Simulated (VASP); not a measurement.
Input of a VASP 6.6.1 run:

The input INCAR:

```
SYSTEM = Al2Si
PREC = Accurate
ENCUT = 600
EDIFF = 1E-6
ISMEAR = 0
SIGMA = 0.2
LREAL = .False.
LASPH = .True.
NELM = 60
ALGO = Fast
ISIF = 3
LWAVE = .False.
LCHARG = .False.
GGA = PE
IBRION = 2
NSW = 80
EDIFFG = -0.025
```

KPOINTS

```
Automatic mesh
0
Gamma
  6 6 6
  0 0 0
```

File POSCAR:

```
Al2Si
1.0
   -0.0664365589      3.0987532088      3.1330679281
    2.9883975315      2.9472003765      0.0851162734
   -3.2276676987      6.0485546469     -2.9176795985
Al Si
4 2
Direct
    0.1016422618      0.1257242150      0.6308680648
    0.6529863016      0.6283212917      0.1337260599
    0.7375359498      0.7442283626      0.7486978918
    0.2300784142      0.2793713681      0.2373064048
    0.4251303416      0.3519009230      0.8717720179
    0.8526267311      0.8704538396      0.3776295609
```

Potentials or basis: VASP PAW PBE potentials, release 64 (Al, Si).

Launch:

```console
$ cat potpaw_PBE.64/Al/POTCAR potpaw_PBE.64/Si/POTCAR > POTCAR
$ mpirun -np 1 vasp_std > vasp.out
```

Question: What does it give for the band gap on the k mesh?

Answer: Zero (bands 10 and 11 overlap by 2.44 eV).

Question: What does it give for the space group after relaxing (to 0.1 Å)?

Answer: P1 (No. 1).

Question: Predict the relaxed cell.

Answer: a = 4.780 Å, b = 3.941 Å, c = 7.309 Å, α = 74.34°, β = 64.81°, γ = 65.65°.

Final structure:
```xyz
6
Lattice="-0.4908 3.3515 3.3724 2.8140 2.7593 -0.0292 -3.2908 6.1510 -2.1821" Properties=species:S:1:pos:R:3 pbc="T T T"
Al   -2.0395    4.8176   -0.6793
Al    0.8067    4.9034    2.0811
Al   -0.7516    9.1390    0.8206
Al   -0.1720    3.0780    0.2961
Si   -1.7926    7.3826   -0.9108
Si    1.0464    7.4646    1.8759
```

Time and hardware: the PBE cell relaxation behind this (6 atoms in its input) took 50 min (wall time) on one MPI rank of AMD EPYC 9R45 (Zen 5). The host was shared with other jobs, which can slow a run.
